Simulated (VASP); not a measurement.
Here is a VASP 6.6.1 calculation.

INCAR

```
PREC = Accurate
ENCUT = 500
EDIFF = 1E-6
ISMEAR = 0
SIGMA = 0.2
LREAL = F
LASPH = T
NELM = 120
ALGO = Normal
ISIF = 2
LWAVE = F
LCHARG = T
GGA = PE
LELF = T
LVHAR = T
NBANDS = 18
GGA_COMPAT = F
```

KPOINTS

```
regular mesh
0
Gamma
  7 7 7
```

POSCAR

```
NaB4
1.0
    0.0000000000      1.7194792112      8.4408073931
    1.4584416176      0.0000000000      8.4408073931
    1.4584416176      1.7194792112      0.0000000000
Na B
1 4
Direct
    0.0000000000      0.0000000000      0.0000000000
    0.3677755015      0.3677755015      0.6322244985
    0.8029780575      0.8029780575      0.1970219425
    0.1970219425      0.1970219425      0.8029780575
    0.6322244985      0.6322244985      0.3677755015
```

Potentials or basis: VASP PAW PBE potentials, release 64 (Na_pv, B).

The run is started by

```sh
$ cat potpaw_PBE.64/Na_pv/POTCAR potpaw_PBE.64/B/POTCAR > POTCAR
$ mpirun -np 1 vasp_std > vasp.out
```

Problem. What does it give for the band gap on the k mesh?

Solution. Zero (an odd number of electrons rules out a gap without spin polarisation).

Problem. Predict the pressure.

Solution. 0.3 GPa.

Problem. What does it give for the largest force?

Solution. 0.022 eV/Å.

Forces in eV/Å, atoms in the order of the input:
```
Na   0.000  0.000  0.000
B    0.000  0.000 -0.022
B    0.000  0.000  0.013
B    0.000  0.000 -0.013
B    0.000  0.000  0.022
```

Caveat: the k points lie up to 0.41 Å⁻¹ apart, too coarse for converged energies and pressures of a metal; an odd number of electrons without spin polarisation forces a metal; a magnetic or distorted state may lie lower.

Cost: the PBE single point behind this (5 atoms in its input) needed 2.3 min (wall time) on one MPI rank of Intel Xeon 8259CL. The host was shared with other jobs.
